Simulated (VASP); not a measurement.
Here is a VASP 6.6.1 calculation.

Contents of POSCAR:

```
WS2
1.0
    3.1811745575      0.0000000000      0.0000000000
   -1.5905872787      2.7549779807      0.0000000000
    0.0000000000      0.0000000000     21.5400000000
S W
2 1
Direct
    0.6666666667      0.3333333333      0.3494905566
    0.6666666667      0.3333333333      0.4943495070
    0.3333333333      0.6666666667      0.4219114963
```

INCAR.step1

```
ALGO = Normal
DIPOL = 0.5 0.5 0.422
EDIFF = 1E-5
ENCUT = 440
GGA = PE
GGA_COMPAT = False
IDIPOL = 3
ISMEAR = 0
LASPH = True
LCHARG = False
LDIPOL = True
LREAL = False
LWAVE = True
NBANDS = 20
NELM = 120
NELMDL = -8
PREC = Accurate
SIGMA = 0.04
```

INCAR.step2

```
ALGO = Normal
DIPOL = 0.5 0.5 0.422
EDIFF = 1E-6
ENCUT = 440
GGA_COMPAT = False
IDIPOL = 3
ISIF = 2
ISMEAR = 0
ISTART = 1
LASPH = True
LCHARG = False
LDIPOL = True
LMIXTAU = True
LREAL = False
LWAVE = False
METAGGA = R2SCAN
NBANDS = 20
NELM = 120
PREC = Accurate
SIGMA = 0.04
```

File KPOINTS:

```
k-points
0
Gamma
  12 12 1
```

Potentials or basis: VASP PAW PBE potentials, release 64 (S, W_sv).

Run with:

```bash
$ cat potpaw_PBE.64/S/POTCAR potpaw_PBE.64/W_sv/POTCAR > POTCAR
$ cp INCAR.step1 INCAR
$ mpirun -np 1 vasp_std > vasp.out
$ cp INCAR.step2 INCAR
$ mpirun -np 1 vasp_std > vasp.out
```

Question: Predict the largest force.

Answer: 0.006 eV/Å.

Question: Estimate the band gap on the k mesh.

Answer: 1.92 eV (least direct gap 1.93 eV).

Forces on the atoms (eV/Å):
```
S    0.000  0.000 -0.002
S    0.000  0.000 -0.004
W    0.000  0.000  0.006
```

Caveat: the PAW data sets were made with another functional, which shifts forces and pressure a little; spin-orbit coupling is left out, which moves the levels of the heavy elements.

The r2SCAN single point behind this (3 atoms in its input) took 3.2 min on one MPI rank of Intel Xeon 8481C. The host was shared with other jobs, which can slow a run.
